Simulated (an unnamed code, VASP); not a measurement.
## MgSe: VASP beside the unnamed code

```
Mg Se
1.0
     4.26368    0.00000    0.00000
    -2.13184    3.69246    0.00000
     0.00000    0.00000    6.81672
Mg Se
2 2
Direct
  0.66667 0.33333 0.49831
  0.33333 0.66667 0.99831
  0.66667 0.33333 0.87669
  0.33333 0.66667 0.37669
```

Change from the starting cell: equal xx and yy strain of +1 %.

Alike in both runs: task single point; functional PBEsol; k mesh 7 × 7 × 4; occupations fermi-dirac, width 0.01 eV; no spin polarisation.

|  | VASP | unnamed code |
| --- | --- | --- |
| version | VASP 6.6.1 | unnamed code |
| potentials or method | VASP PAW PBE potentials, release 64 (Mg, Se), cutoff 600 eV | all-electron LAPW, scalar-relativistic |

VASP gave:

```
gap on the k mesh at the Fermi level (eV)                     : 2.42
pressure (GPa)                                                : -1.1
traceless stress, the component that is largest in VASP (GPa) : 0.48
rms of the force components (eV/Å)                            : 0.042
```

Problem. Estimate the unnamed code's values.

Solution. gap on the k mesh at the Fermi level (eV): 2.42; pressure (GPa): -1.2; traceless stress, the component that is largest in VASP (GPa): 0.47; rms of the force components (eV/Å): 0.042.

VASP's potentials were made for PBE, not for PBEsol. Atom by atom the forces differ by 0.000 eV/Å (rms over components). The unnamed code ran all-electron here, and VASP with PAW potentials.

Time and hardware:

|  | VASP | unnamed code |
| --- | --- | --- |
| wall time | not given | 43 s |
| run on | 1 core | 1 thread |
| processor | Intel Xeon 6975P-C | Arm Neoverse V2 |
| launch command | `mpirun -np 1 vasp_std > vasp.out` | `dft run input.yaml --threads 1 --pin off --max-ram 6144MiB --backend cpu --events-out ev --progress --plain --runs-dir out` |

Each time is that of a single run on a host shared with other jobs, which can slow it. A run may also have computed things that aren't shown. The unnamed code was a development build.
